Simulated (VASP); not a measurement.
# AlNi3 (Fm-3m) in VASP: a series of runs

AlNi3 is run at these levels: r2SCAN; tasks: single point.

Everything below comes from runs of VASP 6.6.1. Logs are shortened: lines on timing, memory, paths and dates and some standing lists are left out, and cuts for length are marked.

### Step 1. The cell of the first run

Symmetry: Fm-3m, No. 225, cubic system. The conventional cell has a = 5.604 Å, b = 5.604 Å, c = 5.604 Å, α = 90.00°, β = 90.00°, γ = 90.00°. Within 3.2 Å of Al (site symmetry m-3m) lie 14 Ni at 2.43 to 2.80 Å. Ni (site symmetry -43m) has 4 Al at 2.43 Å and 10 Ni at 2.43 to 2.80 Å within 3.2 Å. Ni (site symmetry m-3m) has 8 Ni at 2.43 Å and 6 Al at 2.80 Å within 3.2 Å.

### Step 2. Single point, r2SCAN

Contents of POSCAR:

```
AlNi3
1.0
    0.0000000000      2.8018887551      2.8018887551
    2.8018887551      0.0000000000      2.8018887551
    2.8018887551      2.8018887551      0.0000000000
Al Ni
1 3
Direct
    0.5000000000      0.5000000000      0.5000000000
    0.2500000000      0.2500000000      0.2500000000
    0.0000000000      0.0000000000      0.0000000000
    0.7500000000      0.7500000000      0.7500000000
```

Contents of INCAR.step1:

```
SYSTEM = AlNi3
ALGO = Normal ; EDIFF = 1E-4
ENCUT = 520 ; GGA = PE
ISMEAR = 1 ; LASPH = .True.
LCHARG = .False. ; LREAL = .False.
LWAVE = .True. ; NBANDS = 24
NELM = 60 ; PREC = Accurate
SIGMA = 0.02
```

Contents of INCAR.step2:

```
SYSTEM = AlNi3
ALGO = Normal ; EDIFF = 1E-6
ENCUT = 520 ; ISIF = 2
ISMEAR = 1 ; ISTART = 1
LASPH = .True. ; LCHARG = .True.
LELF = .True. ; LMIXTAU = .True.
LREAL = .False. ; LVHAR = .True.
LWAVE = .False. ; METAGGA = R2SCAN
NBANDS = 24 ; NELM = 60
PREC = Accurate ; SIGMA = 0.02
```

Contents of KPOINTS:

```
k-points
0
Gamma
  14 14 14
  0 0 0
```

Potentials or basis: VASP PAW PBE potentials, release 64 (Al, Ni).

On the command line:

```bash
cat potpaw_PBE.64/Al/POTCAR potpaw_PBE.64/Ni/POTCAR > POTCAR
cp INCAR.step1 INCAR
mpirun -np 1 vasp_std > vasp.out
cp INCAR.step2 INCAR
mpirun -np 1 vasp_std > vasp.out
```

OUTCAR:

```text
SYSTEM = AlNi3
   EDIFF = 1E-6
   ENCUT = 520
   ISIF = 2
   ISMEAR = 1
   ISTART = 1
   LASPH = .True.
   LREAL = .False.
   METAGGA = R2SCAN
   NELM = 60
   PREC = Accurate

 ion  position               nearest neighbor table
   1  0.500  0.500  0.500-   2 2.43   4 2.43   2 2.43   2 2.43   4 2.43   2 2.43   4 2.43   4 2.43
                             3 2.80   3 2.80   3 2.80   3 2.80   3 2.80   3 2.80
   2  0.250  0.250  0.250-   3 2.43   1 2.43   3 2.43   1 2.43   3 2.43   3 2.43   1 2.43   1 2.43
                             4 2.80   4 2.80   4 2.80   4 2.80   4 2.80   4 2.80
   3  0.000  0.000  0.000-   4 2.43   2 2.43   4 2.43   2 2.43   4 2.43   4 2.43   2 2.43   2 2.43
                             1 2.80   1 2.80   1 2.80   1 2.80   1 2.80   1 2.80
   4  0.750  0.750  0.750-   1 2.43   3 2.43   1 2.43   1 2.43   3 2.43   1 2.43   3 2.43   3 2.43
                             2 2.80   2 2.80   2 2.80   2 2.80   2 2.80   2 2.80

  LATTYP: Found a face centered cubic cell.
 ALAT       =     5.6037775102

  Lattice vectors:

 A1 = (   0.0000000000,   2.8018887551,   2.8018887551)
 A2 = (   2.8018887551,   0.0000000000,   2.8018887551)
 A3 = (   2.8018887551,   2.8018887551,   0.0000000000)

Analysis of symmetry for initial positions (statically):
=====================================================================
 Subroutine PRICEL returns:
 Original cell was already a primitive cell.

 Routine SETGRP: Setting up the symmetry group for a
 face centered cubic supercell.

 Subroutine GETGRP returns: Found 48 space group operations
 (whereof 48 operations were pure point group operations)
 out of a pool of 48 trial point group operations.

The static configuration has the point symmetry O_h .

Analysis of symmetry for dynamics (positions and initial velocities):
=====================================================================
 Subroutine PRICEL returns:
 Original cell was already a primitive cell.

 Routine SETGRP: Setting up the symmetry group for a
 face centered cubic supercell.

 Subroutine GETGRP returns: Found 48 space group operations
 (whereof 48 operations were pure point group operations)
 out of a pool of 48 trial point group operations.

The dynamic configuration has the point symmetry O_h .

 Subroutine INISYM returns: Found 48 space group operations
 (whereof 48 operations are pure point group operations),
 and found     1 'primitive' translations

----------------------------------------------------------------------------------------

                                     Primitive cell

  volume of cell :      43.9929

  direct lattice vectors                    reciprocal lattice vectors
     0.000000000  2.801888755  2.801888755    -0.178451053  0.178451053  0.178451053
     2.801888755  0.000000000  2.801888755     0.178451053 -0.178451053  0.178451053
     2.801888755  2.801888755  0.000000000     0.178451053  0.178451053 -0.178451053

  length of vectors
     3.962469078  3.962469078  3.962469078     0.309086291  0.309086291  0.309086291

  position of ions in fractional coordinates (direct lattice)
     0.500000000  0.500000000  0.500000000
     0.250000000  0.250000000  0.250000000
     0.000000000  0.000000000  0.000000000
     0.750000000  0.750000000  0.750000000

  ion indices of the primitive-cell ions
   primitive index   ion index
                 1           1
                 2           2
                 3           3
                 4           4

----------------------------------------------------------------------------------------

 KPOINTS: k-points

Automatic generation of k-mesh.
 Grid dimensions read from file:
 generate k-points for:   14   14   14

 Generating k-lattice:

  Cartesian coordinates                     Fractional coordinates (reciprocal lattice)
    -0.012746504  0.012746504  0.012746504     0.071428571  0.000000000  0.000000000
     0.012746504 -0.012746504  0.012746504     0.000000000  0.071428571  0.000000000
     0.012746504  0.012746504 -0.012746504     0.000000000  0.000000000  0.071428571

  Length of vectors
     0.022077592  0.022077592  0.022077592

  Shift w.r.t. Gamma in fractional coordinates (k-lattice)
     0.000000000  0.000000000  0.000000000

 Subroutine IBZKPT returns following result:
 ===========================================

 Found    104 irreducible k-points:

 Following reciprocal coordinates:
            Coordinates               Weight
  0.000000  0.000000  0.000000      1.000000
  0.071429  0.000000  0.000000      8.000000
  0.142857  0.000000  0.000000      8.000000
  0.214286  0.000000  0.000000      8.000000
  0.285714  0.000000  0.000000      8.000000
  0.357143  0.000000  0.000000      8.000000
[... 16 lines left out ...]
  0.214286  0.142857  0.000000     24.000000
  0.285714  0.142857  0.000000     24.000000
 [... further k-points ...]
   k-points           NKPTS =    104   k-points in BZ     NKDIM =    104   number of bands    NBANDS=     24
   number of dos      NEDOS =    301   number of ions     NIONS =      4
   total plane-waves  NPLWV =  27000
   dimension x,y,z NGX =    30 NGY =   30 NGZ =   30
   dimension x,y,z NGXF=    60 NGYF=   60 NGZF=   60
   ions per type =               1   3
   NGX,Y,Z   is equivalent  to a cutoff of  12.59, 12.59, 12.59 a.u.
   NGXF,Y,Z  is equivalent  to a cutoff of  25.17, 25.17, 25.17 a.u.
 SYSTEM =  AlNi3
   PREC   = accura    normal or accurate (medium, high low for compatibility)
   ISTART =      1    job   : 0-new  1-cont  2-samecut
   ICHARG =      0    charge: 1-file 2-atom 10-const
   ISPIN  =      1    spin polarized calculation?
   LNONCOLLINEAR =      F non collinear calculations
   LSORBIT =      F    spin-orbit coupling
   LASPH  =      T    aspherical Exc in radial PAW
   ENCUT  =  520.0 eV  38.22 Ry    6.18 a.u.   7.37  7.37  7.37*2*pi/ulx,y,z
   NELM   =     60;   NELMIN=  2; NELMDL=  0     # of ELM steps
   EDIFF  = 0.1E-05   stopping-criterion for ELM
   LREAL  =      F    real-space projection
   EDIFFG = 0.1E-04   stopping-criterion for IOM
   NSW    =      0    number of steps for IOM
   IBRION =     -1    ionic relax: 0-MD 1-quasi-New 2-CG
   NFREE  =      0    steps in history (QN), initial steepest desc. (CG)
   ISIF   =      2    stress and relaxation
   ISYM   =      2    0-nonsym 1-usesym 2-fastsym
   POTIM  = 0.5000    time-step for ionic-motion
   TEBEG  =    0.0;   TEEND  =   0.0 temperature during run
   PSTRESS=    0.0 pullay stress
   NELECT =      33.0000    total number of electrons
   NUPDOWN=      -1.0000    fix difference up-down
   EMIN   =  10.00;   EMAX   =-10.00  energy-range for DOS
   EFERMI =   0.00;   METHOD = LEGACY
   ISMEAR =     1;   SIGMA  =   0.02  broadening in eV -4-tet -1-fermi 0-gaus
   EFERMI_NEDOS =   21; number of points for ismear=-14 and -15
   IALGO  =     38    algorithm
   IMIX   =      4    mixing-type and parameters
     AMIX     =   0.40;   BMIX     =  1.00
     AMIX_MAG =   1.60;   BMIX_MAG =  1.00
  volume/ion in A,a.u.               =      11.00        74.22
  Fermi-wavevector in a.u.,A,eV,Ry     =   1.487483  2.810935 30.104316  2.212605
  Thomas-Fermi vector in A             =   2.600638
   LORBIT       =      0    0 simple, 1 ext, 2 COOP (PROOUT), +10 PAW based schemes
   METAGGA = R2SCAN    functional components
   LHFCALC =     F    Hartree Fock is set to
   AEXX    =    0.0000 exact exchange contribution
   IVDW    =     0    specifies the selected vdW correction
   LEPSILON=     F    determine dielectric tensor
   LRPA    =     F    only Hartree local field effects (RPA)
 non-spin polarized calculation
 Methfessel and Paxton  Order N= 1 SIGMA  =   0.02
  energy-cutoff  :      520.00
  volume of cell :       43.99
 maximum number of plane-waves:      1243
 NGX is ok and might be reduce to    30

 number of electron      33.0000017 magnetization

 Free energy of the ion-electron system (eV)
  ---------------------------------------------------
  ext. energy  EPLUGINS =         0.00000000
  ---------------------------------------------------
  free energy    TOTEN  =       -44.04025314 eV

  energy without entropy =      -44.04007343  energy(sigma->0) =      -44.04019324

 E-fermi :   9.7788     XC(G=0): -13.8796

 val. band max:        9.7780220390   @ k =  -0.4286   0.4286   0.0000
 cond. band min:       9.7791880271   @ k =  -0.4286   0.4286   0.0714
 fundamental gap:      0.0011659881
 Fermi energy:         9.7788424122

 k-point     1 :       0.0000    0.0000    0.0000
  band No.  band energies     occupation
      1      -0.8936      2.00000
      2       6.0182      2.00000
      3       6.0182      2.00000
      4       6.1335      2.00000
      5       6.1335      2.00000
      6       6.1335      2.00000
[... 16 lines left out ...]
     23      17.8105      0.00000
     24      18.9867      0.00000

 k-point     2 :       0.0714    0.0000    0.0000
  band No.  band energies     occupation
      1      -0.8141      2.00000
      2       5.9721      2.00000
      3       5.9721      2.00000
      4       6.0924      2.00000
      5       6.2222      2.00000
      6       6.2222      2.00000
[... 16 lines left out ...]
     23      18.0973      0.00000
     24      18.7278      0.00000

 k-point     3 :       0.1429    0.0000    0.0000
  band No.  band energies     occupation
      1      -0.5770      2.00000
      2       5.9342      2.00000
      3       5.9342      2.00000
      4       5.9656      2.00000
      5       6.3824      2.00000
      6       6.3824      2.00000
[... 16 lines left out ...]
     23      18.4161      0.00000
     24      18.4480      0.00000

 k-point     4 :       0.2143    0.0000    0.0000
  band No.  band energies     occupation
      1      -0.1871      2.00000
      2       5.7148      2.00000
      3       5.9343      2.00000
      4       5.9343      2.00000
      5       6.5671      2.00000
      6       6.5671      2.00000
[... 16 lines left out ...]
     23      18.4910      0.00000
     24      18.8102      0.00000

 k-point     5 :       0.2857    0.0000    0.0000
  band No.  band energies     occupation
      1       0.3466      2.00000
      2       5.2435      2.00000
      3       5.9663      2.00000
      4       5.9663      2.00000
      5       6.7513      2.00000
      6       6.7513      2.00000
[... 16 lines left out ...]
     23      18.4724      0.00000
     24      19.6518      0.00000

 k-point     6 :       0.3571    0.0000    0.0000
  band No.  band energies     occupation
      1       1.0092      2.00000
      2       4.5217      2.00000
      3       6.0147      2.00000
      4       6.0147      2.00000
      5       6.9038      2.00000
      6       6.9038      2.00000
[... 16 lines left out ...]
     23      18.4364      0.00000
     24      20.6886      0.00000
[... 379 lines left out ...]
 k-point    21 :      -0.0714    0.0714    0.0000
  band No.  band energies     occupation
      1      -0.6821      2.00000
      2       5.8967      2.00000
      3       5.9172      2.00000
      4       6.1823      2.00000
      5       6.2080      2.00000
      6       6.3483      2.00000
[... 16 lines left out ...]
     23      17.9198      0.00000
     24      18.1000      0.00000

 k-point    22 :       0.1429    0.1429    0.0000
  band No.  band energies     occupation
      1      -0.4723      2.00000
      2       5.5989      2.00000
      3       6.1741      2.00000
      4       6.2852      2.00000
      5       6.2852      2.00000
      6       6.3325      2.00000
[... 16 lines left out ...]
     23      17.6229      0.00000
     24      19.6383      0.00000

 k-point    23 :       0.2143    0.1429    0.0000
  band No.  band energies     occupation
      1      -0.1872      2.00000
      2       5.4527      2.00000
      3       6.2015      2.00000
      4       6.2360      2.00000
      5       6.4355      2.00000
      6       6.4872      2.00000
[... 16 lines left out ...]
     23      17.9499      0.00000
     24      20.0752      0.00000

 k-point    24 :       0.2857    0.1429    0.0000
  band No.  band energies     occupation
      1       0.2457      2.00000
      2       5.2823      2.00000
      3       6.1046      2.00000
      4       6.2220      2.00000
      5       6.6226      2.00000
      6       6.6272      2.00000
[... 16 lines left out ...]
     23      17.9076      0.00000
     24      20.1091      0.00000

 [... further k-points ...]
[... 5 lines left out ...]
  --------------------------------------------------------------------------------------
  -------------------------------------------------------------------------------------
  Total        0.0235530      0.0235530      0.0235530      0.0000000      0.0000000     -0.0000000
  in kB        0.8577780      0.8577780      0.8577780      0.0000000      0.0000000     -0.0000000
  external PRESSURE =       0.8577780 kB  Pullay stress =       0.0000000 kB

 VOLUME and BASIS-vectors are now :
 -----------------------------------------------------------------------------
  energy-cutoff  :      520.00
  volume of cell :       43.99
      direct lattice vectors                 reciprocal lattice vectors
     0.000000000  2.801888755  2.801888755    -0.178451053  0.178451053  0.178451053
     2.801888755  0.000000000  2.801888755     0.178451053 -0.178451053  0.178451053
     2.801888755  2.801888755  0.000000000     0.178451053  0.178451053 -0.178451053

 POSITION                                       TOTAL-FORCE (eV/Angst)
 -----------------------------------------------------------------------------------
      2.80189      2.80189      2.80189         0.000000     -0.000000      0.000000
      1.40094      1.40094      1.40094        -0.000000     -0.000000     -0.000000
      0.00000      0.00000      0.00000         0.000000     -0.000000      0.000000
      4.20283      4.20283      4.20283         0.000000      0.000000      0.000000
 -----------------------------------------------------------------------------------
    total drift:                                0.000000     -0.000000      0.000000

  FREE ENERGIE OF THE ION-ELECTRON SYSTEM (eV)
  ---------------------------------------------------
  free  energy   TOTEN  =       -44.0402531388 eV

  energy  without entropy=      -44.0400734340  energy(sigma->0) =      -44.04019324
```

Run time: 4.1 min. Hardware: 1 thread of Intel Xeon 6975P-C (Granite Rapids), shared host; peak memory 0.24 GiB.

Results:

```yaml
Free_energy: -44.0403 eV
Pressure: 0.1 GPa
Band_gap_on_the_k_mesh: zero (an odd number of electrons rules out a gap without spin polarisation)
```

Caveat: the PAW data sets were made with another functional, which shifts forces and pressure a little.

### Step 3. Single point, r2SCAN

POSCAR is that of step 2.

Contents of INCAR.step1:

```
PREC = Accurate
ENCUT = 520
ISMEAR = 1
SIGMA = 0.1
LREAL = False
LASPH = True
NELM = 100
NBANDS = 24
GGA = PE
ALGO = Normal
EDIFF = 1E-4
LWAVE = True
LCHARG = False
```

Contents of INCAR.step2:

```
PREC = Accurate
ENCUT = 520
EDIFF = 1E-6
ISMEAR = 1
SIGMA = 0.1
LREAL = False
LASPH = True
NELM = 100
ALGO = Normal
ISIF = 2
LWAVE = False
LCHARG = False
METAGGA = R2SCAN
LMIXTAU = True
NBANDS = 24
ISTART = 1
```

Contents of KPOINTS:

```
regular mesh
0
Gamma
  14 14 14
```

Potentials or basis: VASP PAW PBE potentials, release 64 (Al, Ni).

On the command line:

```bash
cat potpaw_PBE.64/Al/POTCAR potpaw_PBE.64/Ni/POTCAR > POTCAR
cp INCAR.step1 INCAR
mpirun -np 1 vasp_std > vasp.out
cp INCAR.step2 INCAR
mpirun -np 1 vasp_std > vasp.out
```

Run time: 3.6 min. Hardware: 1 thread of Intel Xeon 6975P-C (Granite Rapids), shared host; peak memory 0.24 GiB.

It converged, with:

* Free energy: -44.0399 eV
* Pressure: 0.1 GPa
* Band gap on the k mesh: zero (an odd number of electrons rules out a gap without spin polarisation)

Levels at points of the mesh, in eV from the Fermi level:
```csv
k point,band 12,band 13,band 14,band 15,band 16,band 17,band 18,band 19,band 20,band 21
"(0.00, 0.00, 0.00)",-0.97,-0.59,-0.59,-0.58,-0.58,5.65,5.65,5.65,6.16,6.16
"(0.50, 0.00, 0.00)",-1.79,-0.69,-0.69,-0.50,-0.50,-0.15,4.50,4.50,4.97,4.97
"(0.50, 0.50, 0.00)",-1.26,-1.12,-0.74,-0.61,-0.44,-0.36,-0.36,-0.03,4.49,4.96
```

Caveat: the PAW data sets were made with another functional, which shifts forces and pressure a little. Spin polarisation is off, so any magnetic state and its effect on volume and gap are missing.
